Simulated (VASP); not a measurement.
# BaZrO3 (Pm-3m) in VASP: further runs, part 2 of 2

VASP 6.6.1. The steps go on from the part before.

**5. Single point, r2SCAN**

This run uses another cell than the first one, of 13.76 Å³/atom.

The input, POSCAR:

```
BaZrO3
1.0
    4.0978393390      0.0000000000      0.0000000000
    0.0000000000      4.0978393390      0.0000000000
    0.0000000000      0.0000000000      4.0978393390
Ba Zr O
1 1 3
Direct
    0.0000000000      0.0000000000      0.0000000000
    0.5000000000      0.5000000000      0.5000000000
    0.0000000000      0.5000000000      0.5000000000
    0.5000000000      0.0000000000      0.5000000000
    0.5000000000      0.5000000000      0.0000000000
```

The input, INCAR.step1:

```
ALGO = Normal ; EDIFF = 1E-5
ENCUT = 1480 ; GGA = PE
GGA_COMPAT = False ; ISMEAR = 0
LASPH = True ; LCHARG = False
LREAL = False ; LWAVE = True
NBANDS = 28 ; NELM = 120
PREC = Accurate ; SIGMA = 0.01
```

The input, INCAR.step2:

```
ALGO = Normal ; EDIFF = 1E-6
ENCUT = 1480 ; GGA_COMPAT = False
ISIF = 2 ; ISMEAR = 0
ISTART = 1 ; LASPH = True
LCHARG = True ; LELF = True
LMIXTAU = True ; LREAL = False
LVHAR = True ; LWAVE = False
METAGGA = R2SCAN ; NBANDS = 28
NELM = 120 ; PREC = Accurate
SIGMA = 0.01
```

The input, KPOINTS:

```
k-points
0
Gamma
  6 6 6
```

Potentials or basis: VASP PAW PBE potentials, release 64 (Ba_sv, Zr_sv, O_h).

The run is started by

```bash
$ cat potpaw_PBE.64/Ba_sv/POTCAR potpaw_PBE.64/Zr_sv/POTCAR potpaw_PBE.64/O_h/POTCAR > POTCAR
$ cp INCAR.step1 INCAR
$ mpirun -np 1 vasp_std > vasp.out
$ cp INCAR.step2 INCAR
$ mpirun -np 1 vasp_std > vasp.out
```

OUTCAR:

```text
EDIFF = 1E-6
   ENCUT = 1480
   ISIF = 2
   ISMEAR = 0
   ISTART = 1
   LASPH = True
   LREAL = False
   METAGGA = R2SCAN
   NELM = 120
   PREC = Accurate

 ion  position               nearest neighbor table
   1  0.000  0.000  0.000-   3 2.90   4 2.90   5 2.90   3 2.90   4 2.90   3 2.90   5 2.90   3 2.90
                             4 2.90   5 2.90   4 2.90   5 2.90   2 3.55   2 3.55   2 3.55   2 3.55
   2  0.500  0.500  0.500-   3 2.05   4 2.05   5 2.05   5 2.05   4 2.05   3 2.05   1 3.55   1 3.55
                             1 3.55   1 3.55   1 3.55   1 3.55   1 3.55   1 3.55
   3  0.000  0.500  0.500-   2 2.05   2 2.05   1 2.90   1 2.90   1 2.90   1 2.90
   4  0.500  0.000  0.500-   2 2.05   2 2.05   1 2.90   1 2.90   1 2.90   1 2.90
   5  0.500  0.500  0.000-   2 2.05   2 2.05   1 2.90   1 2.90   1 2.90   1 2.90

  LATTYP: Found a simple cubic cell.
 ALAT       =     4.0978393390

  Lattice vectors:

 A1 = (   4.0978393390,   0.0000000000,   0.0000000000)
 A2 = (   0.0000000000,   4.0978393390,   0.0000000000)
 A3 = (   0.0000000000,   0.0000000000,   4.0978393390)

Analysis of symmetry for initial positions (statically):
=====================================================================
 Subroutine PRICEL returns:
 Original cell was already a primitive cell.

 Routine SETGRP: Setting up the symmetry group for a
 simple cubic supercell.

 Subroutine GETGRP returns: Found 48 space group operations
 (whereof 48 operations were pure point group operations)
 out of a pool of 48 trial point group operations.

The static configuration has the point symmetry O_h .

Analysis of symmetry for dynamics (positions and initial velocities):
=====================================================================
 Subroutine PRICEL returns:
 Original cell was already a primitive cell.

 Routine SETGRP: Setting up the symmetry group for a
 simple cubic supercell.

 Subroutine GETGRP returns: Found 48 space group operations
 (whereof 48 operations were pure point group operations)
 out of a pool of 48 trial point group operations.

The dynamic configuration has the point symmetry O_h .

 Subroutine INISYM returns: Found 48 space group operations
 (whereof 48 operations are pure point group operations),
 and found     1 'primitive' translations

----------------------------------------------------------------------------------------

                                     Primitive cell

  volume of cell :      68.8121

  direct lattice vectors                    reciprocal lattice vectors
     4.097839339  0.000000000  0.000000000     0.244031041  0.000000000  0.000000000
     0.000000000  4.097839339  0.000000000     0.000000000  0.244031041  0.000000000
     0.000000000  0.000000000  4.097839339     0.000000000  0.000000000  0.244031041

  length of vectors
     4.097839339  4.097839339  4.097839339     0.244031041  0.244031041  0.244031041

  position of ions in fractional coordinates (direct lattice)
     0.000000000  0.000000000  0.000000000
     0.500000000  0.500000000  0.500000000
     0.000000000  0.500000000  0.500000000
     0.500000000  0.000000000  0.500000000
     0.500000000  0.500000000  0.000000000

  ion indices of the primitive-cell ions
   primitive index   ion index
                 1           1
[... 30 lines left out ...]

 Following reciprocal coordinates:
            Coordinates               Weight
  0.000000  0.000000  0.000000      1.000000
  0.166667  0.000000  0.000000      6.000000
  0.333333  0.000000  0.000000      6.000000
  0.500000  0.000000  0.000000      3.000000
  0.166667  0.166667  0.000000     12.000000
  0.333333  0.166667  0.000000     24.000000
[... 12 lines left out ...]
  0.500000  0.500000  0.333333      6.000000
  0.500000  0.500000  0.500000      1.000000
   k-points           NKPTS =     20   k-points in BZ     NKDIM =     20   number of bands    NBANDS=     28
   number of dos      NEDOS =    301   number of ions     NIONS =      5
   total plane-waves  NPLWV = 157464
   dimension x,y,z NGX =    54 NGY =   54 NGZ =   54
   dimension x,y,z NGXF=   108 NGYF=  108 NGZF=  108
   ions per type =               1   1   3
   NGX,Y,Z   is equivalent  to a cutoff of  21.91, 21.91, 21.91 a.u.
   NGXF,Y,Z  is equivalent  to a cutoff of  43.81, 43.81, 43.81 a.u.
 SYSTEM =  unknown system
   PREC   = accura    normal or accurate (medium, high low for compatibility)
   ISTART =      1    job   : 0-new  1-cont  2-samecut
   ICHARG =      0    charge: 1-file 2-atom 10-const
   ISPIN  =      1    spin polarized calculation?
   LNONCOLLINEAR =      F non collinear calculations
   LSORBIT =      F    spin-orbit coupling
   LASPH  =      T    aspherical Exc in radial PAW
   ENCUT  = 1480.0 eV 108.78 Ry   10.43 a.u.  12.85 12.85 12.85*2*pi/ulx,y,z
   NELM   =    120;   NELMIN=  2; NELMDL=  0     # of ELM steps
   EDIFF  = 0.1E-05   stopping-criterion for ELM
   LREAL  =      F    real-space projection
   EDIFFG = 0.1E-04   stopping-criterion for IOM
   NSW    =      0    number of steps for IOM
   IBRION =     -1    ionic relax: 0-MD 1-quasi-New 2-CG
   NFREE  =      0    steps in history (QN), initial steepest desc. (CG)
   ISIF   =      2    stress and relaxation
   ISYM   =      2    0-nonsym 1-usesym 2-fastsym
   POTIM  = 0.5000    time-step for ionic-motion
   TEBEG  =    0.0;   TEEND  =   0.0 temperature during run
   PSTRESS=    0.0 pullay stress
   NELECT =      40.0000    total number of electrons
   NUPDOWN=      -1.0000    fix difference up-down
   EMIN   =  10.00;   EMAX   =-10.00  energy-range for DOS
   EFERMI =   0.00;   METHOD = LEGACY
   ISMEAR =     0;   SIGMA  =   0.01  broadening in eV -4-tet -1-fermi 0-gaus
   EFERMI_NEDOS =   21; number of points for ismear=-14 and -15
   IALGO  =     38    algorithm
   IMIX   =      4    mixing-type and parameters
     AMIX     =   0.40;   BMIX     =  1.00
     AMIX_MAG =   1.60;   BMIX_MAG =  1.00
  volume/ion in A,a.u.               =      13.76        92.87
  Fermi-wavevector in a.u.,A,eV,Ry     =   1.366281  2.581896 25.398304  1.866723
  Thomas-Fermi vector in A             =   2.492435
   LORBIT       =      0    0 simple, 1 ext, 2 COOP (PROOUT), +10 PAW based schemes
   METAGGA = R2SCAN    functional components
   LHFCALC =     F    Hartree Fock is set to
   AEXX    =    0.0000 exact exchange contribution
   IVDW    =     0    specifies the selected vdW correction
   LEPSILON=     F    determine dielectric tensor
   LRPA    =     F    only Hartree local field effects (RPA)
 non-spin polarized calculation
 Gauss-broadening in eV      SIGMA  =   0.01
  energy-cutoff  :     1480.00
  volume of cell :       68.81
 maximum number of plane-waves:      9008
 NGX is ok and might be reduce to    54
   NGX = 25   NGY = 25   NGZ = 25

 number of electron      40.0000003 magnetization

 Free energy of the ion-electron system (eV)
  ---------------------------------------------------
  ext. energy  EPLUGINS =         0.00000000
  ---------------------------------------------------
  free energy    TOTEN  =       -84.85677659 eV

  energy without entropy =      -84.85677659  energy(sigma->0) =      -84.85677659

 E-fermi :   4.3882     XC(G=0): -11.7672

 val. band max:        4.3073812750   @ k =   0.5000   0.5000   0.5000
 cond. band min:       8.1821398655   @ k =   0.0000   0.0000   0.0000
 fundamental gap:      3.8747585905
 Fermi energy:         4.3881777178

 k-point     1 :       0.0000    0.0000    0.0000
  band No.  band energies     occupation
      1     -43.7486      2.00000
      2     -21.4854      2.00000
      3     -21.2954      2.00000
      4     -21.2954      2.00000
      5     -21.2954      2.00000
      6     -13.1315      2.00000
[... 609 lines left out ...]
     27      14.5218      0.00000
     28      14.5218      0.00000

------------------------ aborting loop because EDIFF is reached ----------------------------------------

  FORCE on cell =-STRESS in cart. coord.  units (eV):
  Direction    XX          YY          ZZ          XY          YZ          ZX
  --------------------------------------------------------------------------------------
  -------------------------------------------------------------------------------------
  Total        6.9785927      6.9785927      6.9785927     -0.0000000      0.0000000      0.0000000
  in kB      162.4851403    162.4851403    162.4851403     -0.0000000      0.0000000      0.0000000
  external PRESSURE =     162.4851403 kB  Pullay stress =       0.0000000 kB

 VOLUME and BASIS-vectors are now :
 -----------------------------------------------------------------------------
  energy-cutoff  :     1480.00
  volume of cell :       68.81
      direct lattice vectors                 reciprocal lattice vectors
     4.097839339  0.000000000  0.000000000     0.244031041  0.000000000  0.000000000
     0.000000000  4.097839339  0.000000000     0.000000000  0.244031041  0.000000000
     0.000000000  0.000000000  4.097839339     0.000000000  0.000000000  0.244031041

 POSITION                                       TOTAL-FORCE (eV/Angst)
 -----------------------------------------------------------------------------------
      0.00000      0.00000      0.00000         0.000000      0.000000      0.000000
      2.04892      2.04892      2.04892         0.000000      0.000000      0.000000
      0.00000      2.04892      2.04892         0.000000      0.000000      0.000000
      2.04892      0.00000      2.04892         0.000000      0.000000      0.000000
      2.04892      2.04892      0.00000         0.000000      0.000000      0.000000
 -----------------------------------------------------------------------------------
    total drift:                                0.000000      0.000000      0.000000

  FREE ENERGIE OF THE ION-ELECTRON SYSTEM (eV)
  ---------------------------------------------------
  free  energy   TOTEN  =       -84.8567765913 eV

  energy  without entropy=      -84.8567765913  energy(sigma->0) =      -84.85677659
```

It took 13 min on 1 thread of Intel Xeon Platinum 8259CL at 2.50GHz (Skylake/Cascade Lake), shared host; peak memory 0.56 GiB.

What came out:

| Quantity | Value |
| --- | --- |
| Free energy | -84.8568 eV |
| Pressure | 16.2 GPa |
| Band gap on the k mesh | 3.87 eV (least direct gap 4.02 eV) |

Caveat: the cell stands under pressure; the PAW data sets were made with another functional, which shifts forces and pressure a little; spin-orbit coupling is left out, which moves the levels of the heavy elements.

**6. Single point, r2SCAN**

This run uses another cell than the first one, of 14.09 Å³/atom.

Changes to POSCAR since step 5:

```diff
@@ -2,5 +2,5 @@
 1.0
-    4.0978393390      0.0000000000      0.0000000000
-    0.0000000000      4.0978393390      0.0000000000
-    0.0000000000      0.0000000000      4.0978393390
+    4.1297266751      0.0000000000      0.0000000000
+    0.0000000000      4.1297266751      0.0000000000
+    0.0000000000      0.0000000000      4.1297266751
 Ba Zr O
```

The input, INCAR.step1:

```
PREC = Accurate
ENCUT = 1480
ISMEAR = 0
SIGMA = 0.01
LREAL = F
LASPH = T
NELM = 120
NBANDS = 28
GGA = PE
ALGO = Normal
EDIFF = 1E-5
LWAVE = T
LCHARG = F
GGA_COMPAT = F
```

The input, INCAR.step2:

```
PREC = Accurate
ENCUT = 1480
EDIFF = 1E-6
ISMEAR = 0
SIGMA = 0.01
LREAL = F
LASPH = T
NELM = 120
ALGO = Normal
ISIF = 2
LWAVE = F
LCHARG = F
METAGGA = R2SCAN
LMIXTAU = T
NBANDS = 28
ISTART = 1
GGA_COMPAT = F
```

The input, KPOINTS:

```
regular mesh
0
Gamma
  6 6 6
```

Potentials or basis: VASP PAW PBE potentials, release 64 (Ba_sv, Zr_sv, O_h).

The run is started by

```bash
$ cat potpaw_PBE.64/Ba_sv/POTCAR potpaw_PBE.64/Zr_sv/POTCAR potpaw_PBE.64/O_h/POTCAR > POTCAR
$ cp INCAR.step1 INCAR
$ mpirun -np 1 vasp_std > vasp.out
$ cp INCAR.step2 INCAR
$ mpirun -np 1 vasp_std > vasp.out
```

It took 7.8 min on 1 thread of AMD EPYC 9R45 (Zen 5), shared host; peak memory 0.53 GiB.

The run converged. Its results:

| Property | Result |
| --- | --- |
| Free energy | -84.9964 eV |
| Pressure | 11.1 GPa |
| Band gap on the k mesh | 3.82 eV (least direct gap 4.00 eV) |

Levels at points of the mesh, in eV from the valence-band top:
```csv
k point,band 17,band 18,band 19,band 20,band 21,band 22,band 23,band 24
"(0.00, 0.00, 0.00)",-1.08,-0.18,-0.18,-0.18,3.82,3.82,3.82,5.24
"(0.50, 0.00, 0.00)",-1.79,-1.79,-0.40,-0.40,4.31,6.55,6.55,7.15
"(0.50, 0.50, 0.00)",-0.93,-0.93,-0.69,-0.08,6.51,6.51,7.27,7.43
"(0.50, 0.50, 0.50)",-2.57,0.00,0.00,0.00,6.82,6.82,6.82,7.97
```

Caveat: the cell stands under pressure; the PAW data sets were made with another functional, which shifts forces and pressure a little; spin-orbit coupling is left out, which moves the levels of the heavy elements.

**7. The runs side by side**

```csv
cell,gap on the mesh (eV),pressure (GPa)
"a = 4.173 Å, 5 atoms",3.75,5.0
"a = 4.150 Å, 5 atoms",3.79,8.1
"a = 4.205 Å, 5 atoms",3.69,0.9
"a = 4.098 Å, 5 atoms",3.87,16.2
"a = 4.130 Å, 5 atoms",3.82,11.1
```

Alike in all rows: task single point; level r2SCAN; potentials or basis VASP PAW PBE potentials, release 64 (Ba_sv, Zr_sv, O_h); no spin polarisation; k mesh 6 × 6 × 6; cutoff (eV) 1480; smearing gaussian 0.01 eV.

Caveats: the PAW data sets were made with another functional, which shifts forces and pressure a little; spin-orbit coupling is left out, which moves the levels of the heavy elements; the cell stands under pressure (at least some runs).

Total energies depend on the potentials used, so only differences within one code and one set of settings carry meaning.
